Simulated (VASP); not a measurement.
Set up this calculation in VASP 6.6.1, as the native input.

| Property | Result |
| --- | --- |
| Task | single point |
| Functional | PBEsol |
| Potentials or basis | VASP PAW PBE potentials, release 64 (Fe, Si) |
| Cutoff | 520 eV |
| k mesh | 18 × 18 × 18 |
| Occupations | gaussian, width 0.05 eV |
| Spin | no spin polarisation |
| Dipole correction | no |
| Further INCAR settings | ALGO = Normal; EDIFF = 1e-06; NBANDS = 13 |

The structure of FeSi (CsCl type) lies in POSCAR:

```
FeSi
1.0
    2.6744055954      0.0000000000      0.0000000000
    0.0000000000      2.6744055954      0.0000000000
    0.0000000000      0.0000000000      2.6744055954
Fe Si
1 1
Direct
    0.0000000000      0.0000000000      0.0000000000
    0.5000000000      0.5000000000      0.5000000000
```

The input as run:

INCAR

```
SYSTEM = FeSi
PREC     = Accurate       ! precision mode
ENCUT    = 520            ! plane-wave cutoff, eV
EDIFF    = 1E-6           ! SCF threshold, eV
ISMEAR   = 0              ! smearing method
SIGMA    = 0.05           ! smearing width, eV
LREAL    = .FALSE.        ! projectors in reciprocal space
LASPH    = .TRUE.         ! aspherical terms in the spheres
NELM     = 80             ! most SCF steps
ALGO     = Normal         ! electronic algorithm
ISIF     = 2              ! what is computed and relaxed
LWAVE    = .FALSE.        ! write WAVECAR
LCHARG   = .FALSE.        ! write CHGCAR
GGA      = PS             ! functional
NBANDS   = 13             ! bands
```

KPOINTS

```
regular mesh
0
G
  18 18 18
  0 0 0
```

Potentials or basis: VASP PAW PBE potentials, release 64 (Fe, Si).

The run is started by

```sh
$ cat potpaw_PBE.64/Fe/POTCAR potpaw_PBE.64/Si/POTCAR > POTCAR
$ mpirun -np 1 vasp_std > vasp.out
```

Results of the run:

| Item | Value |
| --- | --- |
| Pressure | 19.8 GPa |
| Band gap on the k mesh | zero (bands 6 and 7 overlap by 0.26 eV) |

Caveat: the cell stands under pressure; the PAW data sets were made with another functional, which shifts forces and pressure a little; the run has no spin polarisation.

Wall time 27 s on 1 thread of Intel(R) Xeon(R) Platinum 8488C (Sapphire Rapids) (shared host), peak memory 0.17 GiB.
